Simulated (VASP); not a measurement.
# MgO (P-6m2) in VASP: elastic constants with PBEsol

Aim: the elastic constants of MgO with PBEsol.

All numbers are computed with VASP 6.6.1; they aren't measurements. Logs are shortened: lines on timing, memory, paths and dates and some standing lists are left out, and cuts for length are marked.

## 1. The cell of the first run

It takes space group P-6m2 (No. 187, hexagonal). The conventional cell has a = 2.909 Å, b = 2.909 Å, c = 2.657 Å, α = 90.00°, β = 90.00°, γ = 120.00°. Mg (site symmetry -6m2) has 6 O at 2.14 Å and 2 Mg at 2.66 Å within 2.8 Å. Within 2.8 Å of O (site symmetry -6m2) lie 6 Mg at 2.14 Å and 2 O at 2.66 Å.

## 2. Elastic constants, PBEsol

INCAR reads:

```
ALGO = Normal ; EDIFF = 1E-8
ENCUT = 600 ; GGA = PS
GGA_COMPAT = F ; IBRION = 6
ISIF = 3 ; ISMEAR = 0
LASPH = T ; LCHARG = F
LREAL = F ; LWAVE = F
NELM = 120 ; NFREE = 2
NSW = 1 ; POTIM = 0.015
PREC = Accurate ; SIGMA = 0.01
```

KPOINTS reads:

```
k-points
0
Gamma
  12 12 8
```

POSCAR reads:

```
MgO
1.0
    2.9089943108      0.0000000000      0.0000000000
   -1.4544971554      2.5192629726      0.0000000000
    0.0000000000      0.0000000000      2.6572357035
Mg O
1 1
Direct
    0.0000000000      0.0000000000      0.0000000000
    0.3333333333      0.6666666667      0.5000000000
```

Potentials or basis: VASP PAW PBE potentials, release 64 (Mg, O).

Run with:

```
$ cat potpaw_PBE.64/Mg/POTCAR potpaw_PBE.64/O/POTCAR > POTCAR
$ mpirun -np 1 vasp_std > vasp.out
```

OUTCAR:

```text
EDIFF = 1E-8
   ENCUT = 600
   GGA = PS
   IBRION = 6
   ISIF = 3
   ISMEAR = 0
   LASPH = T
   LREAL = F
   NELM = 120
   NFREE = 2
   NSW = 1
   POTIM = 0.015
   PREC = Accurate

 ion  position               nearest neighbor table
   1  0.000  0.000  0.000-   2 2.14   2 2.14   2 2.14   2 2.14   2 2.14   2 2.14
   2  0.333  0.667  0.500-   1 2.14   1 2.14   1 2.14   1 2.14   1 2.14   1 2.14

  LATTYP: Found a hexagonal cell.
 ALAT       =     2.9089943108
 C/A-ratio  =     0.9134551050

  Lattice vectors:

 A1 = (   2.9089943108,   0.0000000000,   0.0000000000)
 A2 = (  -1.4544971554,   2.5192629726,   0.0000000000)
 A3 = (   0.0000000000,   0.0000000000,   2.6572357035)

Analysis of symmetry for initial positions (statically):
=====================================================================
 Subroutine PRICEL returns:
 Original cell was already a primitive cell.

 Routine SETGRP: Setting up the symmetry group for a
 hexagonal supercell.

 Subroutine GETGRP returns: Found 12 space group operations
 (whereof 12 operations were pure point group operations)
 out of a pool of 24 trial point group operations.

The static configuration has the point symmetry D_3h.

Analysis of symmetry for dynamics (positions and initial velocities):
=====================================================================
 Subroutine PRICEL returns:
 Original cell was already a primitive cell.

 Routine SETGRP: Setting up the symmetry group for a
 hexagonal supercell.

 Subroutine GETGRP returns: Found 12 space group operations
 (whereof 12 operations were pure point group operations)
 out of a pool of 24 trial point group operations.

The dynamic configuration has the point symmetry D_3h.

 Subroutine INISYM returns: Found 12 space group operations
 (whereof 12 operations are pure point group operations),
 and found     1 'primitive' translations

----------------------------------------------------------------------------------------

                                     Primitive cell

  volume of cell :      19.4736

  direct lattice vectors                    reciprocal lattice vectors
     2.908994311  0.000000000  0.000000000     0.343761415  0.198470745  0.000000000
    -1.454497155  2.519262973  0.000000000     0.000000000  0.396941491  0.000000000
     0.000000000  0.000000000  2.657235704     0.000000000  0.000000000  0.376330936

  length of vectors
     2.908994311  2.908994311  2.657235704     0.396941491  0.396941491  0.376330936

  position of ions in fractional coordinates (direct lattice)
     0.000000000  0.000000000  0.000000000
     0.333333333  0.666666667  0.500000000

  ion indices of the primitive-cell ions
   primitive index   ion index
                 1           1
                 2           2

----------------------------------------------------------------------------------------

 KPOINTS: k-points

Automatic generation of k-mesh.
 Grid dimensions read from file:
 generate k-points for:   12   12    8

 Generating k-lattice:

  Cartesian coordinates                     Fractional coordinates (reciprocal lattice)
     0.028646785  0.016539229  0.000000000     0.083333333  0.000000000  0.000000000
     0.000000000  0.033078458  0.000000000     0.000000000  0.083333333  0.000000000
     0.000000000  0.000000000  0.047041367     0.000000000  0.000000000  0.125000000

  Length of vectors
     0.033078458  0.033078458  0.047041367

  Shift w.r.t. Gamma in fractional coordinates (k-lattice)
     0.000000000  0.000000000  0.000000000

 Subroutine IBZKPT returns following result:
 ===========================================

 Found     95 irreducible k-points:

 Following reciprocal coordinates:
            Coordinates               Weight
  0.000000  0.000000  0.000000      1.000000
  0.083333  0.000000  0.000000      6.000000
[... 53 lines left out ...]
   NUPDOWN=      -1.0000    fix difference up-down
   EMIN   =  10.00;   EMAX   =-10.00  energy-range for DOS
   EFERMI =   0.00;   METHOD = LEGACY
   ISMEAR =     0;   SIGMA  =   0.01  broadening in eV -4-tet -1-fermi 0-gaus
   EFERMI_NEDOS =   21; number of points for ismear=-14 and -15
   IALGO  =     38    algorithm
   IMIX   =      4    mixing-type and parameters
     AMIX     =   0.40;   BMIX     =  1.00
     AMIX_MAG =   1.60;   BMIX_MAG =  1.00
  volume/ion in A,a.u.               =       9.74        65.71
  Fermi-wavevector in a.u.,A,eV,Ry     =   1.216997  2.299790 20.151324  1.481081
  Thomas-Fermi vector in A             =   2.352332
   LORBIT       =      0    0 simple, 1 ext, 2 COOP (PROOUT), +10 PAW based schemes
   GGA     = PS    functional components
   LHFCALC =     F    Hartree Fock is set to
   AEXX    =    0.0000 exact exchange contribution
   IVDW    =     0    specifies the selected vdW correction
   LEPSILON=     F    determine dielectric tensor
   LRPA    =     F    only Hartree local field effects (RPA)
 finite differences with symmetry
 non-spin polarized calculation
 Gauss-broadening in eV      SIGMA  =   0.01
  energy-cutoff  :      600.00
  volume of cell :       19.47
 maximum number of plane-waves:       670
 NGX is ok and might be reduce to    24
   NGX = 11   NGY = 11   NGZ = 11

--------------------------------------- Ionic step        1  -------------------------------------------

 number of electron       7.9999997 magnetization

 Free energy of the ion-electron system (eV)
  ---------------------------------------------------
  ext. energy  EPLUGINS =         0.00000000
  ---------------------------------------------------
  free energy    TOTEN  =       -11.82689158 eV

  energy without entropy =      -11.82689158  energy(sigma->0) =      -11.82689158

------------------------ aborting loop because EDIFF is reached ----------------------------------------

  FORCE on cell =-STRESS in cart. coord.  units (eV):
  Direction    XX          YY          ZZ          XY          YZ          ZX
  --------------------------------------------------------------------------------------
  -------------------------------------------------------------------------------------
  Total       -0.0758563     -0.0758563     -0.0876007      0.0000000     -0.0000000      0.0000000
  in kB       -6.2410190     -6.2410190     -7.2072823      0.0000000     -0.0000000      0.0000000
  external PRESSURE =      -6.5631067 kB  Pullay stress =       0.0000000 kB
[... 89 lines left out ...]
  FREE ENERGIE OF THE ION-ELECTRON SYSTEM (eV)
  ---------------------------------------------------
  free  energy   TOTEN  =       -11.8232801860 eV

  energy  without entropy=      -11.8232801860  energy(sigma->0) =      -11.82328019

[... ionic steps 4 to 18 ...]

--------------------------------------- Ionic step       19  -------------------------------------------

 number of electron       7.9999999 magnetization

------------------------ aborting loop because EDIFF is reached ----------------------------------------
[... 67 lines left out ...]
--------------------------------------- Ionic step       21  -------------------------------------------

 number of electron       7.9999997 magnetization

 Free energy of the ion-electron system (eV)
  ---------------------------------------------------
  ext. energy  EPLUGINS =         0.00000000
  ---------------------------------------------------
  free energy    TOTEN  =       -11.82643233 eV

  energy without entropy =      -11.82643233  energy(sigma->0) =      -11.82643233

 E-fermi :   3.4777     XC(G=0): -11.0870

 val. band max:        3.3883082074   @ k =   0.3333   0.3333   0.0000
 cond. band min:       6.5295395596   @ k =   0.0000   0.0000   0.0000
 fundamental gap:      3.1412313522
 Fermi energy:         3.4776866110

 k-point     1 :       0.0000    0.0000    0.0000
  band No.  band energies     occupation
      1     -14.1235      2.00000
      2       2.7783      2.00000
      3       2.7783      2.00000
      4       2.9733      2.00000
      5       6.5295      0.00000
      6      15.1786      0.00000
      7      19.1058      0.00000
      8      19.1058      0.00000
[... 243 lines left out ...]
 k-point    24 :       0.3333    0.0000    0.1250
  band No.  band energies     occupation
      1     -13.2001      2.00000
      2      -0.6441      2.00000
      3       2.2800      2.00000
      4       2.4758      2.00000
      5       9.9302      0.00000
      6      14.1189      0.00000
      7      17.6225      0.00000
      8      20.6253      0.00000

 [... further k-points ...]

------------------------ aborting loop because EDIFF is reached ----------------------------------------

  FORCE on cell =-STRESS in cart. coord.  units (eV):
  Direction    XX          YY          ZZ          XY          YZ          ZX
  --------------------------------------------------------------------------------------
  -------------------------------------------------------------------------------------
  Total       -0.0733897     -0.0733897     -0.0844564      0.0000000     -0.0000000      0.0000000
  in kB       -6.0380893     -6.0380893     -6.9485876      0.0000000     -0.0000000      0.0000000
  external PRESSURE =      -6.3415888 kB  Pullay stress =       0.0000000 kB
[... 17 lines left out ...]
  FREE ENERGIE OF THE ION-ELECTRON SYSTEM (eV)
  ---------------------------------------------------
  free  energy   TOTEN  =       -11.8264323250 eV

  energy  without entropy=      -11.8264323250  energy(sigma->0) =      -11.82643233

 INTERNAL STRAIN TENSORS FROM STRAINED CELLS
 ============================================

 INTERNAL STRAIN TENSOR FOR ION    1 for displacements in x,y,z  (eV/Angst):
          X           Y           Z          XY          YZ          ZX
  --------------------------------------------------------------------------------
  x     0.00000     0.00000    -0.00000    -0.44556     0.00000     0.00000
  y    -0.45119     0.45602    -0.00000     0.00002     0.00014     0.00008
  z     0.00000     0.00000     0.00000     0.00000     0.00021     0.00000

 INTERNAL STRAIN TENSORS FROM DISPLACED ATOMS
 ============================================

 INTERNAL STRAIN TENSOR FOR ION    1 for displacements in x,y,z  (eV/Angst):
          X           Y           Z          XY          YZ          ZX
  --------------------------------------------------------------------------------
  x     0.00000     0.00000     0.00000    -0.44715     0.00000     0.00000
  y    -0.44715     0.44715     0.00000     0.00000     0.00000     0.00000
  z     0.00000     0.00000     0.00000    -0.00000     0.00000     0.00000

 INTERNAL STRAIN TENSOR FOR ION    2 for displacements in x,y,z  (eV/Angst):
          X           Y           Z          XY          YZ          ZX
  --------------------------------------------------------------------------------
  x    -0.00000     0.00000     0.00000     0.44339     0.00000     0.00000
  y     0.44339    -0.44339     0.00000     0.00000     0.00000     0.00000
  z     0.00000     0.00000     0.00000     0.00000     0.00000     0.00000

 Eigenvectors and eigenvalues of the dynamical matrix
 ----------------------------------------------------

   1 f  =   10.175346 THz    63.933586 2PiTHz  339.413014 cm-1    42.081831 meV
             X         Y         Z           dx          dy          dz
      0.000000  0.000000  0.000000     0.000000   -0.000000   -0.630174
     -0.000000  1.679509  1.328618    -0.000000    0.000000    0.776454
[... 21 lines left out ...]
   6 f/i=    0.007651 THz     0.048072 2PiTHz    0.255209 cm-1     0.031642 meV
             X         Y         Z           dx          dy          dz
      0.000000  0.000000  0.000000     0.534260    0.562879    0.000000
     -0.000000  1.679509  1.328618     0.434165    0.457422    0.000000

--------------------------------------------------------------------------------------------------------

 ELASTIC MODULI CONTR FROM IONIC RELAXATION (kBar)
 Direction    XX          YY          ZZ          XY          YZ          ZX
 --------------------------------------------------------------------------------
 XX          -4.2641      4.2641      0.0000      0.0000      0.0000      0.0000
 YY           4.2641     -4.2641      0.0000     -0.0000      0.0000      0.0000
 ZZ           0.0000      0.0000      0.0000      0.0000      0.0000      0.0000
 XY           0.0000     -0.0000      0.0000     -4.2641      0.0000      0.0000
 YZ           0.0000      0.0000      0.0000      0.0000      0.0000      0.0000
 ZX           0.0000      0.0000      0.0000      0.0000      0.0000      0.0000
 --------------------------------------------------------------------------------

 TOTAL ELASTIC MODULI (kBar)
 Direction    XX          YY          ZZ          XY          YZ          ZX
 --------------------------------------------------------------------------------
 XX        3372.1069    899.3692   -251.6600      0.0000     -0.0000     -0.0000
 YY         899.3692   3372.1069   -251.6600     -0.0000      0.0000     -0.0000
 ZZ        -251.6600   -251.6600   5615.9437      0.0000      0.0000     -0.0000
 XY           0.0000     -0.0000      0.0000   1236.3689      0.0000      0.0000
 YZ           0.0000      0.0000      0.0000      0.0000     28.1170      0.0000
 ZX          -0.0000      0.0000     -0.0000     -0.0000      0.0000     28.1170
 --------------------------------------------------------------------------------
```

Run time: 13 min. Hardware: 1 thread of Intel Xeon 8259CL, shared host; peak memory 0.28 GiB.

Results:

| Item | Value |
| --- | --- |
| Voigt bulk modulus | 145 GPa |
| Highest phonon frequency at Γ, LO-TO splitting left out | 339 cm⁻¹ |

Phonon frequencies in cm⁻¹ (negative: imaginary):
```csv
q point,frequencies
"(0.000, 0.000, 0.000)",0 0 0 328 328 339
```

Elastic tensor in Voigt notation (GPa, in the Cartesian axes of the cell as first typed):
```
337  89 -26   0   0   0
 89 337 -26   0   0   0
-26 -26 561   0   0   0
  0   0   0   3   0   0
  0   0   0   0   3   0
  0   0   0   0   0 124
```

Clamped-ion elastic tensor (GPa):
```
337  89 -26   0   0   0
 89 337 -26   0   0   0
-26 -26 561   0   0   0
  0   0   0   3   0   0
  0   0   0   0   3   0
  0   0   0   0   0 124
```

On the elastic constants: the cell is under a tension of 0.66 GPa (a pressure of −0.66 GPa), the mean of the first three numbers on OUTCAR's first "in kB" line. By the convention of its IBRION = 6 tables, VASP leaves the pressure out of the nine constants of the upper-left block (C11, C12, …, C33). The slopes of stress against strain, which give the moduli and decide stability, include it. So 0.66 GPa was taken from those nine, and the others, such as C44, are unchanged. The table in the OUTCAR excerpt is as VASP printed it.

Caveat: the PAW data sets were made with another functional, which shifts forces and pressure a little.
